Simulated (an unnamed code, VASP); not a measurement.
# Te in VASP and in the unnamed code

```xyz
3
Lattice="3.7237 -2.1587 0.0319 3.7237 2.1587 0.0319 -0.0420 0.0000 5.7187" Properties=species:S:1:pos:R:3 pbc="T T T"
Te    5.0010    0.0000    3.8533
Te    2.4044    0.0000    1.9292
Te    0.0000    0.0000    0.0000
```

Alike in both runs: functional LDA; k mesh 12 × 12 × 8; occupations gaussian, width 0.1 eV; no spin polarisation.

The unnamed code relaxed the structure, and its values are those at the end. VASP's run is a single point on that final structure, the one shown.

|  | VASP | unnamed code |
| --- | --- | --- |
| version | VASP 6.6.1 | unnamed code |
| potentials or method | VASP PAW LDA potentials, release 64 (Te) | scalar-relativistic, plane waves, PAW |
| plane-wave cutoff (eV) | 520 | 420 |
| valence electrons in the cell | 18 | 48 |

```csv
,VASP,unnamed code,unnamed code less VASP
gap on the k mesh at the Fermi level (eV),none,none,-
pressure (GPa),0.1,0.0,-0.09
rms of the force components (eV/Å),0.004,0.000,-0.0034
```

The unnamed code warns that its potentials were made for another functional, while VASP's fit it. LDA's correlation is that of Perdew and Zunger in VASP and of Perdew and Wang (1992) in the unnamed code. A gap of «none» marks a metal or a gap that the smearing closes. VASP's potentials hold 18 valence electrons a cell and the unnamed code's 48, so a difference there can come from the potentials and not from the codes.

Neither program's run includes spin-orbit coupling.

Run times:

|  | VASP | unnamed code |
| --- | --- | --- |
| wall time | not given | 122 s |
| run on | 1 core | 4 threads |
| processor | Intel Xeon 6975P-C (Granite Rapids) | Arm Neoverse V2 |
| launch command | `mpirun -np 1 vasp_std > vasp.out` | `dft run input.yaml --threads 4 --pin off --max-ram 10240MiB --backend cpu --events-out ev --progress --plain --runs-dir out` |

Each run was timed once on a shared host, so it is rough. The unnamed code's time covers its whole relaxation, of 10 steps. The unnamed code was a development build. These times show the scale of the cost.
